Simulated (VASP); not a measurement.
# SnS4 (Im-3m) in VASP: a series of runs

The runs below take SnS4 through single point, relaxation of cell and atoms, with PBE.

All numbers are computed with VASP 6.6.1; they aren't measurements. Logs are shortened: lines on timing, memory, paths and dates and some standing lists are left out, and cuts for length are marked.

## Step 1: The cell of the first run

It takes space group Im-3m (No. 229, cubic). Conventional cell: a = 6.146 Å, b = 6.146 Å, c = 6.146 Å, α = 90.00°, β = 90.00°, γ = 90.00°. Sn (site symmetry m-3m) has 8 S at 2.66 Å within 3.5 Å. S (site symmetry -3m) has 2 Sn at 2.66 Å and 6 S at 3.07 Å within 3.5 Å.

The cell was generated, and may not be a known phase.

## Step 2: Single point, PBE

Input file INCAR:

```
ALGO = Normal
EDIFF = 1E-6
ENCUT = 520
GGA = PE
ISIF = 2
ISMEAR = 0
LASPH = True
LCHARG = False
LREAL = False
LWAVE = False
NBANDS = 27
NELM = 100
PREC = Accurate
SIGMA = 0.1
```

Input file KPOINTS:

```
k-points
0
Gamma
  10 10 10
```

Input file POSCAR:

```
SnS4
1.0
   -3.0728058303      3.0728058303      3.0728058303
    3.0728058303     -3.0728058303      3.0728058303
    3.0728058303      3.0728058303     -3.0728058303
Sn S
1 4
Direct
    0.0000000000      0.0000000000      0.0000000000
    0.5000000000      0.5000000000      0.5000000000
    0.5000000000      0.0000000000      0.0000000000
    0.0000000000      0.0000000000      0.5000000000
    0.0000000000      0.5000000000      0.0000000000
```

Potentials or basis: VASP PAW PBE potentials, release 64 (Sn_d, S).

Command:

```bash
cat potpaw_PBE.64/Sn_d/POTCAR potpaw_PBE.64/S/POTCAR > POTCAR
mpirun -np 1 vasp_std > vasp.out
```

OUTCAR:

```text
EDIFF = 1E-6
   ENCUT = 520
   GGA = PE
   ISIF = 2
   ISMEAR = 0
   LASPH = True
   LREAL = False
   NELM = 100
   PREC = Accurate

 ion  position               nearest neighbor table
   1  0.000  0.000  0.000-   2 2.66   3 2.66   4 2.66   5 2.66   4 2.66   5 2.66   3 2.66   2 2.66

   2  0.500  0.500  0.500-   1 2.66   1 2.66
   3  0.500  0.000  0.000-   1 2.66   1 2.66
   4  0.000  0.000  0.500-   1 2.66   1 2.66
   5  0.000  0.500  0.000-   1 2.66   1 2.66

  LATTYP: Found a body centered cubic cell.
 ALAT       =     6.1456116606

  Lattice vectors:

 A1 = (  -3.0728058303,   3.0728058303,   3.0728058303)
 A2 = (   3.0728058303,  -3.0728058303,   3.0728058303)
 A3 = (   3.0728058303,   3.0728058303,  -3.0728058303)

Analysis of symmetry for initial positions (statically):
=====================================================================
 Subroutine PRICEL returns:
 Original cell was already a primitive cell.

 Routine SETGRP: Setting up the symmetry group for a
 body centered cubic supercell.

 Subroutine GETGRP returns: Found 48 space group operations
 (whereof 48 operations were pure point group operations)
 out of a pool of 48 trial point group operations.

The static configuration has the point symmetry O_h .

Analysis of symmetry for dynamics (positions and initial velocities):
=====================================================================
 Subroutine PRICEL returns:
 Original cell was already a primitive cell.

 Routine SETGRP: Setting up the symmetry group for a
 body centered cubic supercell.

 Subroutine GETGRP returns: Found 48 space group operations
 (whereof 48 operations were pure point group operations)
 out of a pool of 48 trial point group operations.

The dynamic configuration has the point symmetry O_h .

 Subroutine INISYM returns: Found 48 space group operations
 (whereof 48 operations are pure point group operations),
 and found     1 'primitive' translations

----------------------------------------------------------------------------------------

                                     Primitive cell

  volume of cell :     116.0554

  direct lattice vectors                    reciprocal lattice vectors
    -3.072805830  3.072805830  3.072805830     0.000000000  0.162717733  0.162717733
     3.072805830 -3.072805830  3.072805830     0.162717733  0.000000000  0.162717733
     3.072805830  3.072805830 -3.072805830     0.162717733  0.162717733  0.000000000

[... 90 lines left out ...]
   LREAL  =      F    real-space projection
   EDIFFG = 0.1E-04   stopping-criterion for IOM
   NSW    =      0    number of steps for IOM
   IBRION =     -1    ionic relax: 0-MD 1-quasi-New 2-CG
   NFREE  =      0    steps in history (QN), initial steepest desc. (CG)
   ISIF   =      2    stress and relaxation
   ISYM   =      2    0-nonsym 1-usesym 2-fastsym
   POTIM  = 0.5000    time-step for ionic-motion
   TEBEG  =    0.0;   TEEND  =   0.0 temperature during run
   PSTRESS=    0.0 pullay stress
   NELECT =      38.0000    total number of electrons
   NUPDOWN=      -1.0000    fix difference up-down
   EMIN   =  10.00;   EMAX   =-10.00  energy-range for DOS
   EFERMI =   0.00;   METHOD = LEGACY
   ISMEAR =     0;   SIGMA  =   0.10  broadening in eV -4-tet -1-fermi 0-gaus
   EFERMI_NEDOS =   21; number of points for ismear=-14 and -15
   IALGO  =     38    algorithm
   IMIX   =      4    mixing-type and parameters
     AMIX     =   0.40;   BMIX     =  1.00
     AMIX_MAG =   1.60;   BMIX_MAG =  1.00
  volume/ion in A,a.u.               =      23.21       156.64
  Fermi-wavevector in a.u.,A,eV,Ry     =   1.128360  2.132291 17.322879  1.273196
  Thomas-Fermi vector in A             =   2.265049
   LORBIT       =      0    0 simple, 1 ext, 2 COOP (PROOUT), +10 PAW based schemes
   GGA     = PE    functional components
   LHFCALC =     F    Hartree Fock is set to
   AEXX    =    0.0000 exact exchange contribution
   IVDW    =     0    specifies the selected vdW correction
   LEPSILON=     F    determine dielectric tensor
   LRPA    =     F    only Hartree local field effects (RPA)
 non-spin polarized calculation
 Gauss-broadening in eV      SIGMA  =   0.10
  energy-cutoff  :      520.00
  volume of cell :      116.06
 maximum number of plane-waves:      3152
   NGX = 19   NGY = 19   NGZ = 19

 number of electron      38.0000011 magnetization

 Free energy of the ion-electron system (eV)
  ---------------------------------------------------
  ext. energy  EPLUGINS =         0.00000000
  ---------------------------------------------------
  free energy    TOTEN  =       -16.78437723 eV

  energy without entropy =      -16.75932920  energy(sigma->0) =      -16.77185321

 E-fermi :   4.2362     XC(G=0):  -9.3746

 val. band max:        4.2348093841   @ k =  -0.1000   0.1000   0.1000
 cond. band min:       4.2595515037   @ k =   0.4000   0.2000   0.0000
 fundamental gap:      0.0247421196
 Fermi energy:         4.2362287831

 k-point     1 :       0.0000    0.0000    0.0000
  band No.  band energies     occupation
      1     -17.3920      2.00000
      2     -17.3920      2.00000
      3     -17.3920      2.00000
      4     -17.3222      2.00000
      5     -17.3222      2.00000
      6     -10.1157      2.00000
[... 709 lines left out ...]
     26      10.3622      0.00000
     27      11.7546      0.00000

 [... further k-points ...]

------------------------ aborting loop because EDIFF is reached ----------------------------------------

  FORCE on cell =-STRESS in cart. coord.  units (eV):
  Direction    XX          YY          ZZ          XY          YZ          ZX
  --------------------------------------------------------------------------------------
  -------------------------------------------------------------------------------------
  Total       -0.0323203     -0.0323203     -0.0323203      0.0000000      0.0000000     -0.0000000
  in kB       -0.4461911     -0.4461911     -0.4461911      0.0000000      0.0000000     -0.0000000
  external PRESSURE =      -0.4461911 kB  Pullay stress =       0.0000000 kB

 VOLUME and BASIS-vectors are now :
 -----------------------------------------------------------------------------
  energy-cutoff  :      520.00
  volume of cell :      116.06
      direct lattice vectors                 reciprocal lattice vectors
    -3.072805830  3.072805830  3.072805830     0.000000000  0.162717733  0.162717733
     3.072805830 -3.072805830  3.072805830     0.162717733  0.000000000  0.162717733
     3.072805830  3.072805830 -3.072805830     0.162717733  0.162717733  0.000000000

 POSITION                                       TOTAL-FORCE (eV/Angst)
 -----------------------------------------------------------------------------------
      0.00000      0.00000      0.00000        -0.000000     -0.000000      0.000000
      1.53640      1.53640      1.53640         0.000000      0.000000      0.000000
     -1.53640      1.53640      1.53640        -0.000000     -0.000000      0.000000
      1.53640      1.53640     -1.53640         0.000000     -0.000000     -0.000000
      1.53640     -1.53640      1.53640         0.000000      0.000000     -0.000000
 -----------------------------------------------------------------------------------
    total drift:                                0.000000     -0.000000      0.000000

  FREE ENERGIE OF THE ION-ELECTRON SYSTEM (eV)
  ---------------------------------------------------
  free  energy   TOTEN  =       -16.7843772328 eV

  energy  without entropy=      -16.7593291953  energy(sigma->0) =      -16.77185321
```

stdout:

```text
POSCAR found type information on POSCAR SnS
 POSCAR found :  2 types and       5 ions
 scaLAPACK will be used
 LDA part: xc-table for (Slater+PW92), standard interpolation
 POSCAR, INCAR and KPOINTS ok, starting setup
 FFT: planning ... GRIDC
 FFT: planning ... GRID_SOFT
 FFT: planning ... GRID
 WAVECAR not read
 entering main loop
```

Run time: 71 s. Hardware: 1 thread of Intel Xeon 8481C, shared host; peak memory 0.31 GiB.

Results:

- Free energy: -16.7844 eV
- Pressure: 0.0 GPa
- Band gap on the k mesh: zero (bands 19 and 20 overlap by 2.16 eV)

Levels at points of the mesh, in eV from the Fermi level:
| k point | band 17 | band 18 | band 19 | band 20 | band 21 | band 22 |
| --- | --- | --- | --- | --- | --- | --- |
| (0.00, 0.00, 0.00) | -0.07 | -0.07 | -0.07 | 0.41 | 1.60 | 1.60 |
| (0.50, 0.00, 0.00) | -1.90 | -1.12 | -1.09 | 0.63 | 0.74 | 1.11 |
| (0.50, 0.50, 0.50) | 0.45 | 0.45 | 1.02 | 1.02 | 1.02 | 2.22 |

Caveat: spin-orbit coupling is left out, which moves the levels of the heavy elements.

## Step 3: Relaxation of cell and atoms, PBE

Input file INCAR:

```
SYSTEM = SnS4
ALGO = Normal ; EDIFF = 1E-7
EDIFFG = -0.01 ; ENCUT = 600
GGA = PE ; IBRION = 2
ISIF = 3 ; ISMEAR = 0
LASPH = .TRUE. ; LCHARG = .FALSE.
LREAL = .FALSE. ; LWAVE = .FALSE.
NELM = 60 ; NSW = 100
PREC = Accurate ; SIGMA = 0.1
```

Input file KPOINTS:

```
k-points
0
G
  10 10 10
  0 0 0
```

POSCAR is that of step 2.

Potentials or basis: VASP PAW PBE potentials, release 64 (Sn_d, S).

Command:

```bash
cat potpaw_PBE.64/Sn_d/POTCAR potpaw_PBE.64/S/POTCAR > POTCAR
mpirun -np 1 vasp_std > vasp.out
```

OUTCAR:

```text
SYSTEM = SnS4
   EDIFF = 1E-7
   EDIFFG = -0.01
   ENCUT = 600
   GGA = PE
   IBRION = 2
   ISIF = 3
   ISMEAR = 0
   LASPH = .TRUE.
   LREAL = .FALSE.
   NELM = 60
   NSW = 100
   PREC = Accurate

 ion  position               nearest neighbor table
   1  0.000  0.000  0.000-   2 2.66   3 2.66   4 2.66   5 2.66   4 2.66   5 2.66   3 2.66   2 2.66

   2  0.500  0.500  0.500-   1 2.66   1 2.66
[... 831 lines left out ...]
  Direction    XX          YY          ZZ          XY          YZ          ZX
  --------------------------------------------------------------------------------------
  -------------------------------------------------------------------------------------
  Total        0.0047230      0.0047230      0.0047230      0.0000000     -0.0000000      0.0000000
  in kB        0.0652021      0.0652021      0.0652021      0.0000000     -0.0000000      0.0000000
  external PRESSURE =       0.0652021 kB  Pullay stress =       0.0000000 kB

 VOLUME and BASIS-vectors are now :
 -----------------------------------------------------------------------------
  energy-cutoff  :      600.00
  volume of cell :      116.06
      direct lattice vectors                 reciprocal lattice vectors
    -3.072805830  3.072805830  3.072805830     0.000000000  0.162717733  0.162717733
     3.072805830 -3.072805830  3.072805830     0.162717733  0.000000000  0.162717733
     3.072805830  3.072805830 -3.072805830     0.162717733  0.162717733  0.000000000

 POSITION                                       TOTAL-FORCE (eV/Angst)
 -----------------------------------------------------------------------------------
      0.00000      0.00000      0.00000         0.000000     -0.000000      0.000000
      1.53640      1.53640      1.53640         0.000000     -0.000000      0.000000
     -1.53640      1.53640      1.53640        -0.000000      0.000000     -0.000000
      1.53640      1.53640     -1.53640         0.000000      0.000000     -0.000000
      1.53640     -1.53640      1.53640         0.000000      0.000000      0.000000
 -----------------------------------------------------------------------------------
    total drift:                                0.000000      0.000000     -0.000000

  FREE ENERGIE OF THE ION-ELECTRON SYSTEM (eV)
  ---------------------------------------------------
  free  energy   TOTEN  =       -16.7851649164 eV

  energy  without entropy=      -16.7601172973  energy(sigma->0) =      -16.77264111

 reached required accuracy - stopping structural energy minimisation
```

OSZICAR:

```text
N       E                     dE             d eps       ncg     rms          rms(c)
DAV:   1     0.361209298803E+03    0.36121E+03   -0.18849E+04  2169   0.195E+03
DAV:   2     0.325332178558E+02   -0.32868E+03   -0.32188E+03  2295   0.469E+02
DAV:   3    -0.146385024830E+02   -0.47172E+02   -0.46101E+02  2801   0.149E+02
DAV:   4    -0.169499313118E+02   -0.23114E+01   -0.22840E+01  2382   0.350E+01
DAV:   5    -0.170320101996E+02   -0.82079E-01   -0.81896E-01  3356   0.675E+00    0.109E+01
DAV:   6    -0.167946098141E+02    0.23740E+00   -0.65705E-01  3083   0.833E+00    0.702E+00
DAV:   7    -0.167863589769E+02    0.82508E-02   -0.17804E-01  2986   0.285E+00    0.133E+00
DAV:   8    -0.167846297308E+02    0.17292E-02   -0.25257E-02  2708   0.158E+00    0.199E-01
DAV:   9    -0.167850911594E+02   -0.46143E-03   -0.13880E-03  2671   0.276E-01    0.957E-02
DAV:  10    -0.167851366214E+02   -0.45462E-04   -0.93289E-05  3086   0.858E-02    0.265E-02
DAV:  11    -0.167851630871E+02   -0.26466E-04   -0.31474E-05  2618   0.431E-02    0.465E-03
DAV:  12    -0.167851648594E+02   -0.17723E-05   -0.23189E-06  2599   0.914E-03    0.338E-03
DAV:  13    -0.167851650298E+02   -0.17036E-06   -0.86608E-07  2536   0.639E-03    0.137E-03
DAV:  14    -0.167851649076E+02    0.12218E-06   -0.99780E-08  1590   0.233E-03    0.370E-04
DAV:  15    -0.167851649164E+02   -0.87707E-08   -0.17968E-08  1459   0.111E-03
   1 F= -.16785165E+02 E0= -.16772641E+02  d E =-.167852E+02
```

Wall time 2 min (1 thread of Intel Xeon 8481C, shared host); peak memory 0.38 GiB.

What came out:

- Free energy: -16.7852 eV
- Pressure after relaxing: 0.0 GPa
- Band gap on the k mesh: zero (bands 19 and 20 overlap by 2.16 eV)

Final structure:
```
CELL_PARAMETERS angstrom
-3.07281 3.07281 3.07281
3.07281 -3.07281 3.07281
3.07281 3.07281 -3.07281
ATOMIC_POSITIONS crystal
Sn 0.00000 0.00000 0.00000
S 0.50000 0.50000 0.50000
S 0.50000 0.00000 0.00000
S 0.00000 0.00000 0.50000
S 0.00000 0.50000 0.00000
```

Caveat: the relaxation stopped at its first step, so nothing moved; spin-orbit coupling is left out, which moves the levels of the heavy elements.

The gap in the log of VASP goes by the Fermi energy; the results here count the filled bands.